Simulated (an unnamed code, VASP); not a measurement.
**NaTaO in VASP and in the unnamed code**

```
CELL_PARAMETERS angstrom
2.93322 0.00000 0.00000
0.00000 2.93322 0.00000
0.00000 0.00000 5.79298
ATOMIC_POSITIONS crystal
Na 0.00000 0.00000 0.50000
Ta 0.00000 0.00000 0.00000
O 0.50000 0.50000 0.50000
```

Alike in both runs: functional PBE; k mesh 6 × 6 × 4; occupations gaussian, width 0.2 eV; no spin polarisation.

The unnamed code relaxed the structure, and its values are those at the end. VASP's run is a single point on that final structure, the one shown.

|  | VASP | unnamed code |
| --- | --- | --- |
| version | VASP 6.6.1 | unnamed code |
| potentials or method | VASP PAW PBE potentials, release 64 (Na_pv, Ta_pv, O) | scalar-relativistic, plane waves, PAW |
| plane-wave cutoff (eV) | 600 | 420 |
| valence electrons in the cell | 24 | 28 |

The unnamed code gave:

- gap on the k mesh at the Fermi level (eV): none
- pressure (GPa): 0.0

Q: Which values does VASP return?

A: gap on the k mesh at the Fermi level (eV): none; pressure (GPa): 0.3.

A gap of «none» marks a metal or a gap that the smearing closes. VASP's potentials hold 24 valence electrons a cell and the unnamed code's 28, so a difference there can come from the potentials and not from the codes.

Neither program's run includes spin-orbit coupling.

Run times:

|  | VASP | unnamed code |
| --- | --- | --- |
| wall time | not given | 18 s |
| run on | 1 core | 1 thread |
| processor | Intel Xeon 8259CL | Arm Neoverse V1 |
| launch command | `mpirun -np 1 vasp_std > vasp.out` | `dft run input.yaml --threads 1 --pin off --max-ram 2560MiB --backend cpu --events-out ev --progress --plain --runs-dir out` |

Each time is that of a single run on a shared host, so it is rough. The unnamed code's time covers its whole relaxation, of 10 steps. The unnamed code was a development build.
